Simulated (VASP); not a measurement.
# BaZrO3 (Pm-3m) in VASP: single point with PBE

Aim: the single point of BaZrO3 with PBE.

Everything below comes from runs of VASP 6.6.1. Logs are shortened: lines on timing, memory, paths and dates and some standing lists are left out, and cuts for length are marked.

**1. The cell of the first run**

Symmetry: Pm-3m, No. 221, cubic system. Conventional cell: a = 4.191 Å, b = 4.191 Å, c = 4.191 Å, α = 90.00°, β = 90.00°, γ = 90.00°. Within 3.9 Å of Ba (site symmetry m-3m) lie 12 O at 2.96 Å and 8 Zr at 3.63 Å. Zr (site symmetry m-3m) has 6 O at 2.10 Å within 2.8 Å. Within 2.8 Å of O (site symmetry 4/mmm) lie 2 Zr at 2.10 Å.

**2. Single point, PBE**

INCAR reads:

```
SYSTEM = BaZrO3
PREC = Accurate ; ENCUT = 1340
EDIFF = 1E-6 ; ISMEAR = 0
SIGMA = 0.01 ; LREAL = .FALSE.
LASPH = .TRUE. ; NELM = 120
ALGO = Normal ; ISIF = 2
LWAVE = .FALSE. ; LCHARG = .FALSE.
GGA = PE ; NBANDS = 28
GGA_COMPAT = .FALSE.
```

KPOINTS reads:

```
regular mesh
0
G
  6 6 6
  0 0 0
```

POSCAR reads:

```
BaZrO3
1.0
    4.1913400000      0.0000000000      0.0000000000
    0.0000000000      4.1913400000      0.0000000000
    0.0000000000      0.0000000000      4.1913400000
Ba Zr O
1 1 3
Direct
    0.0000000000      0.0000000000      0.0000000000
    0.5000000000      0.5000000000      0.5000000000
    0.0000000000      0.5000000000      0.5000000000
    0.5000000000      0.0000000000      0.5000000000
    0.5000000000      0.5000000000      0.0000000000
```

Potentials or basis: VASP PAW PBE potentials, release 64 (Ba_sv, Zr_sv, O_h).

Launch:

```
$ cat potpaw_PBE.64/Ba_sv/POTCAR potpaw_PBE.64/Zr_sv/POTCAR potpaw_PBE.64/O_h/POTCAR > POTCAR
$ mpirun -np 1 vasp_std > vasp.out
```

OUTCAR:

```text
SYSTEM = BaZrO3
   PREC = Accurate
   ENCUT = 1340
   EDIFF = 1E-6
   ISMEAR = 0
   LREAL = .FALSE.
   LASPH = .TRUE.
   NELM = 120
   ISIF = 2
   GGA = PE

 ion  position               nearest neighbor table
   1  0.000  0.000  0.000-   3 2.96   4 2.96   5 2.96   3 2.96   4 2.96   3 2.96   5 2.96   3 2.96
                             4 2.96   5 2.96   4 2.96   5 2.96   2 3.63   2 3.63   2 3.63   2 3.63
   2  0.500  0.500  0.500-   3 2.10   4 2.10   5 2.10   5 2.10   4 2.10   3 2.10   1 3.63   1 3.63
                             1 3.63   1 3.63   1 3.63   1 3.63   1 3.63   1 3.63
   3  0.000  0.500  0.500-   2 2.10   2 2.10   1 2.96   1 2.96   1 2.96   1 2.96
   4  0.500  0.000  0.500-   2 2.10   2 2.10   1 2.96   1 2.96   1 2.96   1 2.96
   5  0.500  0.500  0.000-   2 2.10   2 2.10   1 2.96   1 2.96   1 2.96   1 2.96

  LATTYP: Found a simple cubic cell.
 ALAT       =     4.1913400000

  Lattice vectors:

 A1 = (   4.1913400000,   0.0000000000,   0.0000000000)
 A2 = (   0.0000000000,   4.1913400000,   0.0000000000)
 A3 = (   0.0000000000,   0.0000000000,   4.1913400000)

Analysis of symmetry for initial positions (statically):
=====================================================================
 Subroutine PRICEL returns:
 Original cell was already a primitive cell.

 Routine SETGRP: Setting up the symmetry group for a
 simple cubic supercell.

 Subroutine GETGRP returns: Found 48 space group operations
 (whereof 48 operations were pure point group operations)
 out of a pool of 48 trial point group operations.

The static configuration has the point symmetry O_h .

Analysis of symmetry for dynamics (positions and initial velocities):
=====================================================================
 Subroutine PRICEL returns:
 Original cell was already a primitive cell.

 Routine SETGRP: Setting up the symmetry group for a
 simple cubic supercell.

 Subroutine GETGRP returns: Found 48 space group operations
 (whereof 48 operations were pure point group operations)
 out of a pool of 48 trial point group operations.

The dynamic configuration has the point symmetry O_h .

 Subroutine INISYM returns: Found 48 space group operations
 (whereof 48 operations are pure point group operations),
 and found     1 'primitive' translations

----------------------------------------------------------------------------------------

                                     Primitive cell

  volume of cell :      73.6307

  direct lattice vectors                    reciprocal lattice vectors
     4.191340000  0.000000000  0.000000000     0.238587182  0.000000000  0.000000000
     0.000000000  4.191340000  0.000000000     0.000000000  0.238587182  0.000000000
     0.000000000  0.000000000  4.191340000     0.000000000  0.000000000  0.238587182

  length of vectors
     4.191340000  4.191340000  4.191340000     0.238587182  0.238587182  0.238587182

  position of ions in fractional coordinates (direct lattice)
     0.000000000  0.000000000  0.000000000
     0.500000000  0.500000000  0.500000000
     0.000000000  0.500000000  0.500000000
     0.500000000  0.000000000  0.500000000
     0.500000000  0.500000000  0.000000000

  ion indices of the primitive-cell ions
   primitive index   ion index
                 1           1
                 2           2
                 3           3
                 4           4
                 5           5

----------------------------------------------------------------------------------------

 KPOINTS: regular mesh

Automatic generation of k-mesh.
 Grid dimensions read from file:
 generate k-points for:    6    6    6

 Generating k-lattice:

  Cartesian coordinates                     Fractional coordinates (reciprocal lattice)
     0.039764530  0.000000000  0.000000000     0.166666667  0.000000000  0.000000000
     0.000000000  0.039764530  0.000000000     0.000000000  0.166666667  0.000000000
     0.000000000  0.000000000  0.039764530     0.000000000  0.000000000  0.166666667

  Length of vectors
     0.039764530  0.039764530  0.039764530

  Shift w.r.t. Gamma in fractional coordinates (k-lattice)
     0.000000000  0.000000000  0.000000000

 Subroutine IBZKPT returns following result:
 ===========================================

 Found     20 irreducible k-points:

 Following reciprocal coordinates:
            Coordinates               Weight
  0.000000  0.000000  0.000000      1.000000
  0.166667  0.000000  0.000000      6.000000
  0.333333  0.000000  0.000000      6.000000
  0.500000  0.000000  0.000000      3.000000
  0.166667  0.166667  0.000000     12.000000
  0.333333  0.166667  0.000000     24.000000
[... 12 lines left out ...]
  0.500000  0.500000  0.333333      6.000000
  0.500000  0.500000  0.500000      1.000000
   k-points           NKPTS =     20   k-points in BZ     NKDIM =     20   number of bands    NBANDS=     28
   number of dos      NEDOS =    301   number of ions     NIONS =      5
   total plane-waves  NPLWV = 125000
   dimension x,y,z NGX =    50 NGY =   50 NGZ =   50
   dimension x,y,z NGXF=   100 NGYF=  100 NGZF=  100
   ions per type =               1   1   3
   NGX,Y,Z   is equivalent  to a cutoff of  19.83, 19.83, 19.83 a.u.
   NGXF,Y,Z  is equivalent  to a cutoff of  39.66, 39.66, 39.66 a.u.
 SYSTEM =  BaZrO3
   PREC   = accura    normal or accurate (medium, high low for compatibility)
   ISTART =      0    job   : 0-new  1-cont  2-samecut
   ICHARG =      2    charge: 1-file 2-atom 10-const
   ISPIN  =      1    spin polarized calculation?
   LNONCOLLINEAR =      F non collinear calculations
   LSORBIT =      F    spin-orbit coupling
   LASPH  =      T    aspherical Exc in radial PAW
   ENCUT  = 1340.0 eV  98.49 Ry    9.92 a.u.  12.51 12.51 12.51*2*pi/ulx,y,z
   NELM   =    120;   NELMIN=  2; NELMDL= -5     # of ELM steps
   EDIFF  = 0.1E-05   stopping-criterion for ELM
   LREAL  =      F    real-space projection
   EDIFFG = 0.1E-04   stopping-criterion for IOM
   NSW    =      0    number of steps for IOM
   IBRION =     -1    ionic relax: 0-MD 1-quasi-New 2-CG
   NFREE  =      0    steps in history (QN), initial steepest desc. (CG)
   ISIF   =      2    stress and relaxation
   ISYM   =      2    0-nonsym 1-usesym 2-fastsym
   POTIM  = 0.5000    time-step for ionic-motion
   TEBEG  =    0.0;   TEEND  =   0.0 temperature during run
   PSTRESS=    0.0 pullay stress
   NELECT =      40.0000    total number of electrons
   NUPDOWN=      -1.0000    fix difference up-down
   EMIN   =  10.00;   EMAX   =-10.00  energy-range for DOS
   EFERMI =   0.00;   METHOD = LEGACY
   ISMEAR =     0;   SIGMA  =   0.01  broadening in eV -4-tet -1-fermi 0-gaus
   EFERMI_NEDOS =   21; number of points for ismear=-14 and -15
   IALGO  =     38    algorithm
   IMIX   =      4    mixing-type and parameters
     AMIX     =   0.40;   BMIX     =  1.00
     AMIX_MAG =   1.60;   BMIX_MAG =  1.00
  volume/ion in A,a.u.               =      14.73        99.38
  Fermi-wavevector in a.u.,A,eV,Ry     =   1.335802  2.524299 24.277770  1.784366
  Thomas-Fermi vector in A             =   2.464478
   LORBIT       =      0    0 simple, 1 ext, 2 COOP (PROOUT), +10 PAW based schemes
   GGA     = PE    functional components
   LHFCALC =     F    Hartree Fock is set to
   AEXX    =    0.0000 exact exchange contribution
   IVDW    =     0    specifies the selected vdW correction
   LEPSILON=     F    determine dielectric tensor
   LRPA    =     F    only Hartree local field effects (RPA)
 non-spin polarized calculation
 Gauss-broadening in eV      SIGMA  =   0.01
  energy-cutoff  :     1340.00
  volume of cell :       73.63
 maximum number of plane-waves:      8260
   NGX = 25   NGY = 25   NGZ = 25

 number of electron      39.9999999 magnetization

 Free energy of the ion-electron system (eV)
  ---------------------------------------------------
  ext. energy  EPLUGINS =         0.00000000
  ---------------------------------------------------
  free energy    TOTEN  =       -41.71151963 eV

  energy without entropy =      -41.71151963  energy(sigma->0) =      -41.71151963

 E-fermi :   4.2698     XC(G=0): -10.7743

 val. band max:        4.0983353895   @ k =   0.5000   0.5000   0.5000
 cond. band min:       7.2930408802   @ k =   0.0000   0.0000   0.0000
 fundamental gap:      3.1947054907
 Fermi energy:         4.2697645908

 k-point     1 :       0.0000    0.0000    0.0000
  band No.  band energies     occupation
      1     -42.9170      2.00000
      2     -21.2125      2.00000
      3     -21.0784      2.00000
      4     -21.0784      2.00000
      5     -21.0784      2.00000
      6     -12.2684      2.00000
[... 20 lines left out ...]
     27      11.5506      0.00000
     28      11.5506      0.00000

 k-point     2 :       0.1667    0.0000    0.0000
  band No.  band energies     occupation
      1     -42.9162      2.00000
      2     -21.2910      2.00000
      3     -21.0766      2.00000
      4     -21.0766      2.00000
      5     -21.0485      2.00000
      6     -12.2753      2.00000
[... 20 lines left out ...]
     27      11.5517      0.00000
     28      12.2912      0.00000

 k-point     3 :       0.3333    0.0000    0.0000
  band No.  band energies     occupation
      1     -42.9145      2.00000
      2     -21.4217      2.00000
      3     -21.0731      2.00000
      4     -21.0731      2.00000
      5     -21.0097      2.00000
      6     -12.3804      2.00000
[... 20 lines left out ...]
     27      11.7022      0.00000
     28      11.9553      0.00000

 k-point     4 :       0.5000    0.0000    0.0000
  band No.  band energies     occupation
      1     -42.9137      2.00000
      2     -21.4817      2.00000
      3     -21.0714      2.00000
      4     -21.0714      2.00000
      5     -20.9931      2.00000
      6     -12.4401      2.00000
[... 454 lines left out ...]
     27      12.3588      0.00000
     28      13.0439      0.00000

 k-point    19 :       0.5000    0.5000    0.3333
  band No.  band energies     occupation
      1     -42.9080      2.00000
      2     -21.3141      2.00000
      3     -21.3141      2.00000
      4     -21.2525      2.00000
      5     -21.0920      2.00000
      6     -11.3364      2.00000
[... 20 lines left out ...]
     27      12.6188      0.00000
     28      13.3673      0.00000

 k-point    20 :       0.5000    0.5000    0.5000
  band No.  band energies     occupation
      1     -42.9071      2.00000
      2     -21.3116      2.00000
      3     -21.3116      2.00000
      4     -21.3116      2.00000
      5     -21.0829      2.00000
      6     -11.0530      2.00000
[... 20 lines left out ...]
     27      13.2456      0.00000
     28      13.2456      0.00000

------------------------ aborting loop because EDIFF is reached ----------------------------------------

  FORCE on cell =-STRESS in cart. coord.  units (eV):
  Direction    XX          YY          ZZ          XY          YZ          ZX
  --------------------------------------------------------------------------------------
  -------------------------------------------------------------------------------------
  Total        2.2781548      2.2781548      2.2781548      0.0000000     -0.0000000      0.0000000
  in kB       49.5718513     49.5718513     49.5718513      0.0000000     -0.0000000      0.0000000
  external PRESSURE =      49.5718513 kB  Pullay stress =       0.0000000 kB

 VOLUME and BASIS-vectors are now :
 -----------------------------------------------------------------------------
  energy-cutoff  :     1340.00
  volume of cell :       73.63
      direct lattice vectors                 reciprocal lattice vectors
     4.191340000  0.000000000  0.000000000     0.238587182  0.000000000  0.000000000
     0.000000000  4.191340000  0.000000000     0.000000000  0.238587182  0.000000000
     0.000000000  0.000000000  4.191340000     0.000000000  0.000000000  0.238587182

 POSITION                                       TOTAL-FORCE (eV/Angst)
 -----------------------------------------------------------------------------------
      0.00000      0.00000      0.00000         0.000000      0.000000      0.000000
      2.09567      2.09567      2.09567         0.000000      0.000000      0.000000
      0.00000      2.09567      2.09567         0.000000      0.000000      0.000000
      2.09567      0.00000      2.09567         0.000000      0.000000      0.000000
      2.09567      2.09567      0.00000         0.000000      0.000000      0.000000
 -----------------------------------------------------------------------------------
    total drift:                                0.000000     -0.000000      0.000000

  FREE ENERGIE OF THE ION-ELECTRON SYSTEM (eV)
  ---------------------------------------------------
  free  energy   TOTEN  =       -41.7115196303 eV

  energy  without entropy=      -41.7115196303  energy(sigma->0) =      -41.71151963
```

Run time: 2.9 min. Hardware: 1 thread of Intel Xeon Platinum 8488C (Sapphire Rapids), shared host; peak memory 0.47 GiB.

Results:

- Free energy: -41.7115 eV
- Pressure: 5.0 GPa
- Band gap on the k mesh: 3.19 eV (least direct gap 3.42 eV)

Caveat: the cell stands under pressure; spin-orbit coupling is left out, which moves the levels of the heavy elements.
